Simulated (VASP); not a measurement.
Here is a VASP 6.6.1 calculation.

The input INCAR:

```
PREC     = Accurate       # precision mode
ENCUT    = 520            # plane-wave cutoff, eV
EDIFF    = 1E-6           # SCF threshold, eV
ISMEAR   = -1             # smearing method
SIGMA    = 0.05           # smearing width, eV
LREAL    = F              # projectors in reciprocal space
LASPH    = T              # aspherical terms in the spheres
NELM     = 150            # most SCF steps
ALGO     = Normal         # electronic algorithm
ISIF     = 2              # what is computed and relaxed
LWAVE    = F              # write WAVECAR
LCHARG   = F              # write CHGCAR
ISPIN    = 2              # spin polarisation
MAGMOM   = 0 0 0.125 0 0.125 0.125 0.125 0.125 0.125 0.125 0 0.125 0 # initial moments
LORBIT   = 11             # projections on sites
LMAXMIX  = 4              # l up to which the mixer works
GGA      = PS             # functional
NELECT   = 101.0        
NBANDS   = 70             # bands
```

Contents of KPOINTS:

```
Automatic mesh
0
Gamma
  2 2 2
  0.5 0.5 0.5
```

The input POSCAR:

```
Ti5O8
1.0
    4.5914140000      0.0000000000      0.0000000000
    0.0000000000      4.5914140000      0.0000000000
    0.0000000000      0.0000000000      5.8777420000
Ti O
5 8
Direct
    0.0213370000      0.0011770000      0.0131510000
    0.9943240000      0.0069490000      0.4798880000
    0.2180990000      0.2456220000      0.2552570000
    0.4892410000      0.4941770000      0.7489480000
    0.7598680000      0.7585780000      0.2361040000
    0.3036160000      0.2949170000      0.0172920000
    0.3081500000      0.2987970000      0.5021700000
    0.6891460000      0.6747250000      0.0115210000
    0.6862880000      0.6751390000      0.4956000000
    0.1999700000      0.7876890000      0.2565860000
    0.2168530000      0.8141990000      0.7618420000
    0.7746630000      0.1991720000      0.2285680000
    0.8146880000      0.1596280000      0.7581360000
```

Potentials or basis: VASP PAW PBE potentials, release 64 (Ti_sv, O).

Run with:

```sh
$ cat potpaw_PBE.64/Ti_sv/POTCAR potpaw_PBE.64/O/POTCAR > POTCAR
$ mpirun -np 1 vasp_std > vasp.out
```

**Question.** Predict the largest force.

**Answer.** 23.097 eV/Å.

**Question.** Estimate the net moment.

**Answer.** 0.00 μB per cell.

Forces in eV/Å, atoms in the order of the input:
```
Ti   -0.361  -1.837 -14.941
Ti   -2.376  -2.150  15.277
Ti    0.201   4.458   3.895
Ti    0.553  -0.090   0.136
Ti   -1.455   0.877  12.943
O     6.263   4.221 -17.206
O     3.771   2.259  12.597
O    -5.021  -6.185 -21.680
O    -1.798  -2.066   9.460
O    -0.029   0.411   0.117
O    -0.139   0.186  -1.025
O     0.995  -0.357   1.127
O    -0.602   0.272  -0.700
```

Caveat: the k points lie up to 0.68 Å⁻¹ apart; the cell carries a net charge on a neutralising background, which shifts energy and pressure; atoms lie so close that the PAW spheres overlap strongly, which falsifies energies and pressures; the PAW data sets were made with another functional, which shifts forces and pressure a little.

Timing: the PBEsol single point behind this (13 atoms in its input) took 3.6 min of wall time on one MPI rank of Intel Xeon Platinum 8375C (Ice Lake). The host was shared, so the time is rough.
